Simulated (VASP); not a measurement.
# PtSe in VASP: settings compared, part 2 of 2

VASP 6.6.1.

## Step 4: Single point, PBE-based screened hybrid

This run uses another cell than the first one, of 18.02 Å³/atom, 0.822 times its volume.

Contents of POSCAR:

```
PtSe
1.0
    0.0000000000      2.6216830678      2.6216830678
    2.6216830678      0.0000000000      2.6216830678
    2.6216830678      2.6216830678      0.0000000000
Pt Se
1 1
Direct
    0.5000000000      0.5000000000      0.5000000000
    0.0000000000      0.0000000000      0.0000000000
```

Contents of INCAR.step1:

```
PREC = Accurate ; ENCUT = 520
EDIFF = 1E-5 ; ISMEAR = -1
SIGMA = 0.05 ; LREAL = F
LASPH = T ; NELM = 80
ALGO = Normal ; ISIF = 2
LWAVE = T ; GGA = PE
NBANDS = 15
```

Contents of INCAR.step2:

```
PREC = Accurate ; ENCUT = 520
EDIFF = 1E-7 ; ISMEAR = -1
SIGMA = 0.05 ; LREAL = F
LASPH = T ; NELM = 80
ALGO = Normal ; ISIF = 2
LWAVE = F ; LCHARG = T
GGA = PE ; LHFCALC = T
AEXX = 0.25 ; HFSCREEN = 0.3
PRECFOCK = Normal ; LELF = T
LVHAR = T ; ISTART = 1
NBANDS = 15
```

Contents of KPOINTS:

```
regular mesh
0
Gamma
  4 4 4
```

Potentials or basis: VASP PAW PBE potentials, release 64 (Pt, Se).

Started as:

```
$ cat potpaw_PBE.64/Pt/POTCAR potpaw_PBE.64/Se/POTCAR > POTCAR
$ cp INCAR.step1 INCAR
$ mpirun -np 1 vasp_std > vasp.out
$ cp INCAR.step2 INCAR
$ mpirun -np 1 vasp_std > vasp.out
```

OUTCAR:

```text
PREC = Accurate
   ENCUT = 520
   EDIFF = 1E-7
   ISMEAR = -1
   LREAL = F
   LASPH = T
   NELM = 80
   ISIF = 2
   GGA = PE
   LHFCALC = T
   AEXX = 0.25
   HFSCREEN = 0.3
   PRECFOCK = Normal
   ISTART = 1

 ion  position               nearest neighbor table
   1  0.500  0.500  0.500-   2 2.62   2 2.62   2 2.62   2 2.62   2 2.62   2 2.62
   2  0.000  0.000  0.000-   1 2.62   1 2.62   1 2.62   1 2.62   1 2.62   1 2.62

  LATTYP: Found a face centered cubic cell.
 ALAT       =     5.2433661356

  Lattice vectors:

 A1 = (   0.0000000000,   2.6216830678,   2.6216830678)
 A2 = (   2.6216830678,   0.0000000000,   2.6216830678)
 A3 = (   2.6216830678,   2.6216830678,   0.0000000000)

Analysis of symmetry for initial positions (statically):
=====================================================================
 Subroutine PRICEL returns:
 Original cell was already a primitive cell.

 Routine SETGRP: Setting up the symmetry group for a
 face centered cubic supercell.

 Subroutine GETGRP returns: Found 48 space group operations
 (whereof 48 operations were pure point group operations)
 out of a pool of 48 trial point group operations.

The static configuration has the point symmetry O_h .

Analysis of symmetry for dynamics (positions and initial velocities):
=====================================================================
 Subroutine PRICEL returns:
 Original cell was already a primitive cell.

 Routine SETGRP: Setting up the symmetry group for a
 face centered cubic supercell.

 Subroutine GETGRP returns: Found 48 space group operations
 (whereof 48 operations were pure point group operations)
 out of a pool of 48 trial point group operations.

The dynamic configuration has the point symmetry O_h .

 Subroutine INISYM returns: Found 48 space group operations
 (whereof 48 operations are pure point group operations),
 and found     1 'primitive' translations

----------------------------------------------------------------------------------------
[... 112 lines left out ...]
   IVDW    =     0    specifies the selected vdW correction
   LEPSILON=     F    determine dielectric tensor
   LRPA    =     F    only Hartree local field effects (RPA)
 non-spin polarized calculation
  energy-cutoff  :      520.00
  volume of cell :       36.04
 maximum number of plane-waves:       982
  NGX = 24; NGY = 24; NGZ = 24

 number of electron      16.0000002 magnetization

 Free energy of the ion-electron system (eV)
  ---------------------------------------------------
  ext. energy  EPLUGINS =         0.00000000
  ---------------------------------------------------
  free energy    TOTEN  =       -10.92603182 eV

  energy without entropy =      -10.89291881  energy(sigma->0) =      -10.90947532

 E-fermi :   7.8101     XC(G=0):  -9.6920

 val. band max:        7.7576690847   @ k =   0.5000   0.2500   0.0000
 cond. band min:       7.9242174366   @ k =   0.5000   0.2500   0.0000
 fundamental gap:      0.1665483519
 Fermi energy:         7.8100907551

 k-point     1 :       0.0000    0.0000    0.0000
  band No.  band energies     occupation
      1      -9.2433      2.00000
      2       3.4922      2.00000
      3       3.4922      2.00000
      4       3.4922      2.00000
      5       3.9435      2.00000
      6       3.9436      2.00000
      7       5.9887      2.00000
      8       5.9887      2.00000
      9       5.9887      2.00000
     10       9.7220      0.00000
     11      17.9913      0.00000
     12      19.8679      0.00000
     13      19.8679      0.00000
     14      19.8679      0.00000
[... 113 lines left out ...]
      2       1.1481      2.00000
      3       1.5486      2.00000
      4       1.5486      2.00000
      5       4.9252      2.00000
      6       5.0734      2.00000
      7       5.0734      2.00000
      8       5.7551      2.00000
      9       6.0225      2.00000
     10      13.5343      0.00000
     11      16.1372      0.00000
     12      16.9548      0.00000
     13      16.9548      0.00000
     14      23.5189      0.00000
     15      23.5189      0.00000

------------------------ aborting loop because EDIFF is reached ----------------------------------------

  FORCE on cell =-STRESS in cart. coord.  units (eV):
  Direction    XX          YY          ZZ          XY          YZ          ZX
  --------------------------------------------------------------------------------------
  -------------------------------------------------------------------------------------
  Total       -0.0267806     -0.0267806     -0.0267806      0.0000000      0.0000000      0.0000000
  in kB       -1.1905855     -1.1905855     -1.1905855      0.0000000      0.0000000      0.0000000
  external PRESSURE =      -1.1905855 kB  Pullay stress =       0.0000000 kB

 VOLUME and BASIS-vectors are now :
 -----------------------------------------------------------------------------
  energy-cutoff  :      520.00
  volume of cell :       36.04
      direct lattice vectors                 reciprocal lattice vectors
     0.000000000  2.621683068  2.621683068    -0.190717179  0.190717179  0.190717179
     2.621683068  0.000000000  2.621683068     0.190717179 -0.190717179  0.190717179
     2.621683068  2.621683068  0.000000000     0.190717179  0.190717179 -0.190717179

 POSITION                                       TOTAL-FORCE (eV/Angst)
 -----------------------------------------------------------------------------------
      2.62168      2.62168      2.62168         0.000000      0.000000      0.000000
      0.00000      0.00000      0.00000        -0.000000     -0.000000     -0.000000
 -----------------------------------------------------------------------------------
    total drift:                                0.000001      0.000001      0.000001

  FREE ENERGIE OF THE ION-ELECTRON SYSTEM (eV)
  ---------------------------------------------------
  free  energy   TOTEN  =       -10.9260318209 eV

  energy  without entropy=      -10.8929188116  energy(sigma->0) =      -10.90947532
```

OUTCAR.step1:

```text
PREC = Accurate
   ENCUT = 520
   EDIFF = 1E-5
   ISMEAR = -1
   LREAL = F
[... 346 lines left out ...]
      2.62168      2.62168      2.62168         0.000000      0.000000      0.000000
      0.00000      0.00000      0.00000        -0.000000     -0.000000     -0.000000
 -----------------------------------------------------------------------------------
    total drift:                                0.000000      0.000000      0.000000

  FREE ENERGIE OF THE ION-ELECTRON SYSTEM (eV)
  ---------------------------------------------------
  free  energy   TOTEN  =        -9.4209301176 eV

  energy  without entropy=       -9.3729720494  energy(sigma->0) =       -9.39695108
```

OSZICAR.step1:

```text
N       E                     dE             d eps       ncg     rms          rms(c)
DAV:   1     0.648385599867E+02    0.64839E+02   -0.75616E+03   240   0.985E+02
DAV:   2    -0.780555557103E+01   -0.72644E+02   -0.66111E+02   303   0.188E+02
DAV:   3    -0.962803251777E+01   -0.18225E+01   -0.18095E+01   289   0.285E+01
DAV:   4    -0.963559916187E+01   -0.75666E-02   -0.75663E-02   303   0.213E+00
DAV:   5    -0.963567976091E+01   -0.80599E-04   -0.80598E-04   317   0.224E-01    0.102E+01
DAV:   6    -0.944271865482E+01    0.19296E+00   -0.69557E-01   254   0.731E+00    0.631E+00
DAV:   7    -0.942440607122E+01    0.18313E-01   -0.61049E-02   268   0.218E+00    0.330E+00
DAV:   8    -0.942104205876E+01    0.33640E-02   -0.18077E-02   268   0.114E+00    0.299E-01
DAV:   9    -0.942093069784E+01    0.11136E-03   -0.58506E-04   275   0.166E-01    0.697E-02
DAV:  10    -0.942092805051E+01    0.26473E-05   -0.11499E-04   296   0.790E-02    0.202E-02
DAV:  11    -0.942093011760E+01   -0.20671E-05   -0.38539E-06   190   0.162E-02
   1 F= -.94209301E+01 E0= -.93969511E+01  d E =-.479581E-01
```

Wall time 5.3 min (1 thread of Intel Xeon 6975P-C (Granite Rapids), shared host); peak memory 0.27 GiB.

What came out:

```yaml
Free_energy: -10.9260 eV
Pressure: -0.1 GPa
Band_gap_on_the_k_mesh: zero (band 8 reaches 10.95 eV, above the bottom of band 9 at 5.99 eV)
```

Caveat: the k points lie up to 0.52 Å⁻¹ apart; the PAW data sets were made with another functional, which shifts forces and pressure a little; spin-orbit coupling is left out, which moves the levels of the heavy elements.

## Step 5: The runs side by side

| level | cell | k mesh | smearing | grid for exact exchange (PRECFOCK) | share of exact exchange | screening parameter | gap on the mesh (eV) | pressure (GPa) |
| --- | --- | --- | --- | --- | --- | --- | --- | --- |
| PBE | a = 3.958 Å, angles 60.0°, 2 atoms | 8 × 8 × 8 | fermi-dirac 0.05 eV | - | - | - | none | -14.5 |
| PBE | a = 3.958 Å, angles 60.0°, 2 atoms | 5 × 5 × 5 | fermi-dirac 0.04 eV | - | - | - | none | -14.2 |
| PBE-based screened hybrid | a = 3.708 Å, angles 60.0°, 2 atoms | 4 × 4 × 4 | fermi-dirac 0.05 eV | Normal | 0.25 | 0.3 1/Å | none | -0.1 |

Alike in all rows: task single point; potentials or basis VASP PAW PBE potentials, release 64 (Pt, Se); no spin polarisation; cutoff (eV) 520.

Caveats: some runs use coarse meshes; spin-orbit coupling is left out, which moves the levels of the heavy elements; the PAW data sets were made with another functional, which shifts forces and pressure a little (some runs).

Absolute energies hang on the potentials; compare differences alone.
